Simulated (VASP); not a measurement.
# Ge (Fd-3m) in VASP: a series of runs

Aim: see how the results for Ge move with the level of theory and the settings. Levels: pbe exchange, lda correlation, LDA, revPBE+D4. Tasks: single point, elastic constants, electric field gradients.

Everything below comes from runs of VASP 6.6.1. Logs are shortened: lines on timing, memory, paths and dates and some standing lists are left out, and cuts for length are marked.

### Step 1. The cell of the first run

It takes space group Fd-3m (No. 227, cubic). Conventional cell: a = 5.658 Å, b = 5.658 Å, c = 5.658 Å, α = 90.00°, β = 90.00°, γ = 90.00°. Within 3.2 Å of Ge (site symmetry -43m) lie 4 Ge at 2.45 Å.

### Step 2. Single point, pbe exchange, lda correlation

Contents of POSCAR:

```
Ge
1.0
    0.0000000000      2.8289100000      2.8289100000
    2.8289100000      0.0000000000      2.8289100000
    2.8289100000      2.8289100000      0.0000000000
Ge
2
Direct
    0.2500000000      0.2500000000      0.2500000000
    1.0000000000      1.0000000000      1.0000000000
```

Contents of INCAR.step1:

```
SYSTEM = Ge
ALGO     = Normal         ! electronic algorithm
EDIFF    = 1E-6           ! SCF threshold, eV
ENCUT    = 410            ! plane-wave cutoff, eV
GGA      = LIBXC          ! functional
GGA_COMPAT= .FALSE.      
ISIF     = 2              ! what is computed and relaxed
ISMEAR   = -5             ! smearing method
LASPH    = .TRUE.         ! aspherical terms in the spheres
LCHARG   = .TRUE.         ! write CHGCAR
LIBXC1   = GGA_X_PBE    
LIBXC2   = LDA_C_PW     
LORBIT   = 11             ! projections on sites
LREAL    = .FALSE.        ! projectors in reciprocal space
LWAVE    = .FALSE.        ! write WAVECAR
NBANDS   = 21             ! bands
NEDOS    = 2001           ! points of the DOS
NELM     = 120            ! most SCF steps
PREC     = Accurate       ! precision mode
SIGMA    = 0.05           ! smearing width, eV
```

Contents of KPOINTS.step1:

```
k-points
0
G
  8 8 8
  0 0 0
```

Contents of INCAR.step2:

```
SYSTEM = Ge
ALGO     = Normal         ! electronic algorithm
EDIFF    = 1E-6           ! SCF threshold, eV
ENCUT    = 410            ! plane-wave cutoff, eV
GGA      = LIBXC          ! functional
GGA_COMPAT= .FALSE.      
ICHARG   = 11             ! starting density
ISIF     = 2              ! what is computed and relaxed
ISMEAR   = -5             ! smearing method
LASPH    = .TRUE.         ! aspherical terms in the spheres
LCHARG   = .FALSE.        ! write CHGCAR
LIBXC1   = GGA_X_PBE    
LIBXC2   = LDA_C_PW     
LORBIT   = 11             ! projections on sites
LREAL    = .FALSE.        ! projectors in reciprocal space
LWAVE    = .FALSE.        ! write WAVECAR
NBANDS   = 21             ! bands
NEDOS    = 1001           ! points of the DOS
NELM     = 120            ! most SCF steps
PREC     = Accurate       ! precision mode
SIGMA    = 0.05           ! smearing width, eV
```

Contents of KPOINTS.step2:

```
k-points
0
G
  12 12 12
  0 0 0
```

Potentials or basis: VASP PAW PBE potentials, release 64 (Ge_d).

The run is started by

```
$ cat potpaw_PBE.64/Ge_d/POTCAR > POTCAR
$ cp INCAR.step1 INCAR
$ cp KPOINTS.step1 KPOINTS
$ mpirun -np 1 vasp_std > vasp.out
$ cp INCAR.step2 INCAR
$ cp KPOINTS.step2 KPOINTS
$ mpirun -np 1 vasp_std > vasp.out
```

OUTCAR:

```text
SYSTEM = Ge
   EDIFF = 1E-6
   ENCUT = 410
   GGA = LIBXC
   ICHARG = 11
   ISIF = 2
   ISMEAR = -5
   LASPH = .TRUE.
   LORBIT = 11
   LREAL = .FALSE.
   NELM = 120
   PREC = Accurate

 ion  position               nearest neighbor table
   1  0.250  0.250  0.250-   2 2.45   2 2.45   2 2.45   2 2.45
   2  0.000  0.000  0.000-   1 2.45   1 2.45   1 2.45   1 2.45

  LATTYP: Found a face centered cubic cell.
 ALAT       =     5.6578200000

  Lattice vectors:

 A1 = (   0.0000000000,   2.8289100000,   2.8289100000)
 A2 = (   2.8289100000,   0.0000000000,   2.8289100000)
 A3 = (   2.8289100000,   2.8289100000,   0.0000000000)

Analysis of symmetry for initial positions (statically):
=====================================================================
 Subroutine PRICEL returns:
 Original cell was already a primitive cell.

 Routine SETGRP: Setting up the symmetry group for a
 face centered cubic supercell.

 Subroutine GETGRP returns: Found 48 space group operations
 (whereof 24 operations were pure point group operations)
 out of a pool of 48 trial point group operations.

The static configuration has the point symmetry T_d .
 The point group associated with its full space group is O_h .

Analysis of symmetry for dynamics (positions and initial velocities):
=====================================================================
 Subroutine PRICEL returns:
 Original cell was already a primitive cell.

 Routine SETGRP: Setting up the symmetry group for a
 face centered cubic supercell.

 Subroutine GETGRP returns: Found 48 space group operations
 (whereof 24 operations were pure point group operations)
 out of a pool of 48 trial point group operations.

The dynamic configuration has the point symmetry T_d .
 The point group associated with its full space group is O_h .

 Subroutine INISYM returns: Found 48 space group operations
 (whereof 24 operations are pure point group operations),
 and found     1 'primitive' translations

----------------------------------------------------------------------------------------

                                     Primitive cell

  volume of cell :      45.2780

  direct lattice vectors                    reciprocal lattice vectors
     0.000000000  2.828910000  2.828910000    -0.176746521  0.176746521  0.176746521
     2.828910000  0.000000000  2.828910000     0.176746521 -0.176746521  0.176746521
     2.828910000  2.828910000  0.000000000     0.176746521  0.176746521 -0.176746521

  length of vectors
     4.000682889  4.000682889  4.000682889     0.306133954  0.306133954  0.306133954

  position of ions in fractional coordinates (direct lattice)
     0.250000000  0.250000000  0.250000000
     0.000000000  0.000000000  0.000000000

  ion indices of the primitive-cell ions
   primitive index   ion index
                 1           1
                 2           2

----------------------------------------------------------------------------------------

 KPOINTS: k-points

Automatic generation of k-mesh.
 Grid dimensions read from file:
 generate k-points for:   12   12   12

 Generating k-lattice:

  Cartesian coordinates                     Fractional coordinates (reciprocal lattice)
    -0.014728877  0.014728877  0.014728877     0.083333333  0.000000000  0.000000000
     0.014728877 -0.014728877  0.014728877     0.000000000  0.083333333  0.000000000
     0.014728877  0.014728877 -0.014728877     0.000000000  0.000000000  0.083333333

  Length of vectors
     0.025511163  0.025511163  0.025511163

  Shift w.r.t. Gamma in fractional coordinates (k-lattice)
     0.000000000  0.000000000  0.000000000

 TETIRR: Found    247 inequivalent tetrahedra from    10368

 Subroutine IBZKPT returns following result:
 ===========================================

 Found     72 irreducible k-points:

 Following reciprocal coordinates:
            Coordinates               Weight
  0.000000  0.000000  0.000000      1.000000
  0.083333  0.000000  0.000000      8.000000
  0.166667  0.000000  0.000000      8.000000
  0.250000  0.000000  0.000000      8.000000
  0.333333  0.000000  0.000000      8.000000
  0.416667  0.000000  0.000000      8.000000
[... 16 lines left out ...]
  0.500000  0.166667  0.000000     24.000000
 -0.416667  0.166667  0.000000     24.000000
 [... further k-points ...]
   k-points           NKPTS =     72   k-points in BZ     NKDIM =     72   number of bands    NBANDS=     21
   number of dos      NEDOS =   1001   number of ions     NIONS =      2
   total plane-waves  NPLWV =  21952
   dimension x,y,z NGX =    28 NGY =   28 NGZ =   28
   dimension x,y,z NGXF=    56 NGYF=   56 NGZF=   56
   ions per type =               2
   NGX,Y,Z   is equivalent  to a cutoff of  11.64, 11.64, 11.64 a.u.
   NGXF,Y,Z  is equivalent  to a cutoff of  23.27, 23.27, 23.27 a.u.
 SYSTEM =  Ge
   PREC   = accura    normal or accurate (medium, high low for compatibility)
   ISTART =      0    job   : 0-new  1-cont  2-samecut
   ICHARG =     11    charge: 1-file 2-atom 10-const
   ISPIN  =      1    spin polarized calculation?
   LNONCOLLINEAR =      F non collinear calculations
   LSORBIT =      F    spin-orbit coupling
   LASPH  =      T    aspherical Exc in radial PAW
   ENCUT  =  410.0 eV  30.13 Ry    5.49 a.u.   6.61  6.61  6.61*2*pi/ulx,y,z
   NELM   =    120;   NELMIN=  2; NELMDL=  0     # of ELM steps
   EDIFF  = 0.1E-05   stopping-criterion for ELM
   LREAL  =      F    real-space projection
   EDIFFG = 0.1E-04   stopping-criterion for IOM
   NSW    =      0    number of steps for IOM
   IBRION =     -1    ionic relax: 0-MD 1-quasi-New 2-CG
   NFREE  =      0    steps in history (QN), initial steepest desc. (CG)
   ISIF   =      2    stress and relaxation
   ISYM   =      2    0-nonsym 1-usesym 2-fastsym
   POTIM  = 0.5000    time-step for ionic-motion
   TEBEG  =    0.0;   TEEND  =   0.0 temperature during run
   PSTRESS=    0.0 pullay stress
   NELECT =      28.0000    total number of electrons
   NUPDOWN=      -1.0000    fix difference up-down
   EMIN   =  10.00;   EMAX   =-10.00  energy-range for DOS
   EFERMI =   0.00;   METHOD = LEGACY
   ISMEAR =    -5;   SIGMA  =   0.05  broadening in eV -4-tet -1-fermi 0-gaus
   EFERMI_NEDOS =   21; number of points for ismear=-14 and -15
   IALGO  =     38    algorithm
   IMIX   =      4    mixing-type and parameters
     AMIX     =   0.40;   BMIX     =  1.00
     AMIX_MAG =   1.60;   BMIX_MAG =  1.00
  volume/ion in A,a.u.               =      22.64       152.78
  Fermi-wavevector in a.u.,A,eV,Ry     =   1.394756  2.635708 26.468033  1.945346
  Thomas-Fermi vector in A             =   2.518275
   LORBIT       =     11    0 simple, 1 ext, 2 COOP (PROOUT), +10 PAW based schemes
   GGA     = LIBXC    functional components
   LHFCALC =     F    Hartree Fock is set to
   AEXX    =    0.0000 exact exchange contribution
   IVDW    =     0    specifies the selected vdW correction
   LEPSILON=     F    determine dielectric tensor
   LRPA    =     F    only Hartree local field effects (RPA)
 non-spin polarized calculation
 Fermi weights with tetrahedron method with Bloechl corrections
  energy-cutoff  :      410.00
  volume of cell :       45.28
 maximum number of plane-waves:       881

 number of electron      27.9999983 magnetization

 Free energy of the ion-electron system (eV)
  ---------------------------------------------------
  ext. energy  EPLUGINS =         0.00000000
  ---------------------------------------------------
  free energy    TOTEN  =        -7.14089687 eV

  energy without entropy =       -7.14089687  energy(sigma->0) =       -7.14089687

 E-fermi :   5.0106     XC(G=0):  -9.6351

 val. band max:        5.0107373680   @ k =   0.0000   0.0000   0.0000
 cond. band min:       5.0107388861   @ k =   0.0000   0.0000   0.0000
 fundamental gap:      0.0000015181
 Fermi energy:         5.0105901243

 k-point     1 :       0.0000    0.0000    0.0000
  band No.  band energies     occupation
      1     -20.0024      2.00000
      2     -20.0024      2.00000
      3     -20.0024      2.00000
      4     -19.9663      2.00000
      5     -19.9663      2.00000
      6     -19.7592      2.00000
[... 13 lines left out ...]
     20      14.6791      0.00000
     21      14.6791      0.00000

 k-point     2 :       0.0833    0.0000    0.0000
  band No.  band energies     occupation
      1     -20.0067      2.00000
      2     -20.0067      2.00000
      3     -20.0015      2.00000
      4     -19.9606      2.00000
      5     -19.9606      2.00000
      6     -19.7656      2.00000
[... 13 lines left out ...]
     20      14.1706      0.00000
     21      14.1706      0.00000

 k-point     3 :       0.1667    0.0000    0.0000
  band No.  band energies     occupation
      1     -20.0144      2.00000
      2     -20.0144      2.00000
      3     -19.9983      2.00000
      4     -19.9491      2.00000
      5     -19.9491      2.00000
      6     -19.7754      2.00000
[... 13 lines left out ...]
     20      13.6391      0.00000
     21      13.6391      0.00000
[... 457 lines left out ...]
 k-point    23 :       0.5000    0.1667    0.0000
  band No.  band energies     occupation
      1     -20.0430      2.00000
      2     -20.0302      2.00000
      3     -19.9688      2.00000
      4     -19.9115      2.00000
      5     -19.9033      2.00000
      6     -19.8285      2.00000
[... 13 lines left out ...]
     20      16.3079      0.00000
     21      16.4475      0.00000

 k-point    24 :      -0.4167    0.1667    0.0000
  band No.  band energies     occupation
      1     -20.0433      2.00000
      2     -20.0326      2.00000
      3     -19.9632      2.00000
      4     -19.9124      2.00000
      5     -19.9052      2.00000
      6     -19.8152      2.00000
[... 13 lines left out ...]
     20      14.9134      0.00000
     21      15.7454      0.00000

 [... further k-points ...]

------------------------ aborting loop because EDIFF is reached ----------------------------------------

  FORCE on cell =-STRESS in cart. coord.  units (eV):
  Direction    XX          YY          ZZ          XY          YZ          ZX
  --------------------------------------------------------------------------------------
  -------------------------------------------------------------------------------------
  Total        2.3138373      2.3138373      2.3138373      0.0000000      0.0000000     -0.0000000
  in kB       81.8758858     81.8758858     81.8758858      0.0000000      0.0000000     -0.0000000
  external PRESSURE =      81.8758858 kB  Pullay stress =       0.0000000 kB

 VOLUME and BASIS-vectors are now :
 -----------------------------------------------------------------------------
  energy-cutoff  :      410.00
  volume of cell :       45.28
      direct lattice vectors                 reciprocal lattice vectors
     0.000000000  2.828910000  2.828910000    -0.176746521  0.176746521  0.176746521
     2.828910000  0.000000000  2.828910000     0.176746521 -0.176746521  0.176746521
     2.828910000  2.828910000  0.000000000     0.176746521  0.176746521 -0.176746521

 POSITION                                       TOTAL-FORCE (eV/Angst)
 -----------------------------------------------------------------------------------
      1.41446      1.41446      1.41446        -0.000000     -0.000000     -0.000000
      0.00000      0.00000      0.00000         0.000000      0.000000      0.000000
 -----------------------------------------------------------------------------------
    total drift:                                0.000000     -0.000000     -0.000000

  FREE ENERGIE OF THE ION-ELECTRON SYSTEM (eV)
  ---------------------------------------------------
  free  energy   TOTEN  =        -7.1408968724 eV

  energy  without entropy=       -7.1408968724  energy(sigma->0) =       -7.14089687

 total charge

# of ion       s       p       d       tot
------------------------------------------
    1        1.140   1.280  10.024  12.444
    2        1.140   1.280  10.024  12.444
--------------------------------------------------
tot          2.281   2.560  20.047  24.888
```

It took 36 s on 1 thread of Intel Xeon Platinum 8559C (Emerald Rapids), shared host; peak memory 0.17 GiB.

Results:

- Valence electrons inside the program's atomic spheres: Ge 12.44

Levels at points of the mesh, in eV from the Fermi level:
```tsv
k point	band 10	band 11	band 12	band 13	band 14	band 15	band 16	band 17	band 18	band 19
(0.00, 0.00, 0.00)	-24.76	-12.76	-0.17	0.00	0.00	0.00	2.60	2.60	2.60	6.98
(0.50, 0.00, 0.00)	-24.73	-10.72	-7.56	-1.39	-1.39	0.22	3.87	3.87	7.60	10.91
(0.50, 0.50, 0.00)	-24.72	-8.92	-8.92	-3.01	-3.01	1.00	1.00	9.43	9.43	11.75
```

Caveat: the PAW data sets were made with another functional, which shifts forces and pressure a little; tetrahedron occupations give inexact forces and stress in metals.

(Part 1 of 2 ends here.)
